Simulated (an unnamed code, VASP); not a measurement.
**MoS in VASP and in the unnamed code**

```
CELL_PARAMETERS angstrom
3.00559 0.00000 0.00000
0.00000 3.00559 0.00000
0.00000 0.00000 3.00559
ATOMIC_POSITIONS crystal
Mo 0.00000 0.00000 0.00000
S 0.50000 0.50000 0.50000
```

Alike in both runs: task relaxation of cell and atoms; functional PBE; k mesh 14 × 14 × 14; occupations gaussian, width 0.1 eV; no spin polarisation.

```csv
,VASP,unnamed code
version,VASP 6.6.1,unnamed code
potentials or method,"VASP PAW PBE potentials, release 64 (Mo_sv, S)","scalar-relativistic, plane waves, PAW"
plane-wave cutoff (eV),600,420
valence electrons in the cell,20,20
```

|  | VASP | unnamed code | unnamed code less VASP |
| --- | --- | --- | --- |
| gap on the k mesh at the Fermi level, each at its own relaxed structure (eV) | none | none | - |
| relaxed volume (Å³/atom) | 13.58 | 13.58 | -0.009 |
| relaxed length of the cell vector where the two differ most in proportion (Å) | 3.006 | 3.006 | -0.0007 |

A gap of «none» marks a metal or a gap that the smearing closes.

Time and hardware:

|  | VASP | unnamed code |
| --- | --- | --- |
| wall time | not given | 2.6 s |
| run on | 1 core | 1 thread |
| processor | Intel Xeon 6975P-C (Granite Rapids) | AMD EPYC 9R45 (Zen 5) |
| launch command | `mpirun -np 1 vasp_std > vasp.out` | `dft run input.yaml --threads 1 --pin off --max-ram 2560MiB --backend cpu --events-out ev --progress --plain --runs-dir out` |

Each run was timed once on a host shared with other jobs, which can slow it. The unnamed code's time covers its whole relaxation, of 2 steps. The unnamed code was a development build. These times show the scale of the cost.
